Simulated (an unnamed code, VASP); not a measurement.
# Two plane-wave programs on SbPt

```xyz
2
Lattice="0.0000 2.7163 2.7163 2.7163 0.0000 2.7163 2.7163 2.7163 0.0000" Properties=species:S:1:pos:R:3 pbc="T T T"
Pt    0.0000    0.0000    0.0000
Sb    2.7163    2.7163    2.7163
```

Alike in both runs: functional LDA; k mesh 6 × 6 × 6; occupations methfessel-paxton of order 1, width 0.0709 eV; no spin polarisation.

The unnamed code relaxed the structure, and its values are those at the end. VASP's run is a single point on that final structure, the one shown.

|  | VASP | unnamed code |
| --- | --- | --- |
| version | VASP 6.6.1 | unnamed code |
| potentials or method | VASP PAW LDA potentials, release 64 (Pt, Sb), cutoff 500 eV | PAW plane waves |
| valence electrons in the cell | 15 | 33 |

```tsv
	VASP	unnamed code	unnamed code less VASP
gap on the k mesh at the Fermi level (eV)	none	none	-
pressure (GPa)	0.3	0.0	-0.33
```

LDA's correlation is that of Perdew and Zunger in VASP and of Perdew and Wang (1992) in the unnamed code. A gap of «none» marks a metal or a gap that the smearing closes. VASP's potentials hold 15 valence electrons a cell and the unnamed code's 33, so a difference there can come from the potentials and not from the codes.

Spin-orbit coupling is off throughout.

Cost of the runs:

|  | unnamed code | VASP |
| --- | --- | --- |
| wall time | 4.8 s | not given |
| run on | 1 thread | 1 core |
| processor | Arm Neoverse V2 | Intel Xeon Platinum 8259CL (Skylake/Cascade Lake) |
| launch command | `dft run input.yaml --threads 1 --pin off --max-ram 2560MiB --backend cpu --events-out ev --progress --plain --runs-dir out` | `mpirun -np 1 vasp_std > vasp.out` |

Each time is that of a single run on a host shared with other jobs, which can slow it. The unnamed code's time covers its whole relaxation, of 5 steps. The unnamed code was a development build.
